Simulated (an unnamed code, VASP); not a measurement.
**ZnS in VASP and in the unnamed code**

```
Zn S
1.0
     3.82871    0.00000    0.00000
    -1.91436    3.31576    0.00000
     0.00000    0.00000    6.28632
Zn S
2 2
Direct
  0.32173 0.66667 0.00544
  0.67827 0.33333 0.50544
  0.30504 0.66667 0.37956
  0.69496 0.33333 0.87956
```

Change from the starting cell: mode 10 frozen in at -0.107 Å, equal normal strain along x, y and z +0.0125.

Alike in both runs: task single point; functional PBEsol; k mesh 9 × 9 × 6; occupations gaussian, width 0.05 eV; no spin polarisation.

|  | VASP | unnamed code |
| --- | --- | --- |
| version | VASP 6.6.1 | unnamed code |
| potentials or method | VASP PAW PBE potentials, release 64 (Zn, S) | scalar-relativistic, plane waves, PAW |
| plane-wave cutoff (eV) | 520 | 520 |
| valence electrons in the cell | 36 | 36 |

The unnamed code gave:

```
gap on the k mesh at the Fermi level (eV)                     : 1.96
least direct gap on the mesh (eV)                             : 1.96
pressure (GPa)                                                : -1.8
traceless stress, the component that is largest in VASP (GPa) : 3.16
rms of the force components (eV/Å)                            : 0.524
```

Estimate VASP's values.

gap on the k mesh at the Fermi level (eV): 1.96; least direct gap on the mesh (eV): 1.96; pressure (GPa): -1.6; traceless stress, the component that is largest in VASP (GPa): 3.19; rms of the force components (eV/Å): 0.527.

VASP's potentials were made for PBE, not for PBEsol. Atom by atom the forces differ by 0.003 eV/Å (rms over components).

Cost of the runs:

- unnamed code: 64 s of wall time on 1 thread of an Arm Neoverse N1, started by `dft run input.yaml --threads 1 --pin off --max-ram 2048MiB --backend cpu --events-out ev --progress --plain --runs-dir out`.

Each run was timed once on a shared host, so it is rough. A run may also have computed things that aren't shown. The unnamed code was a development build.
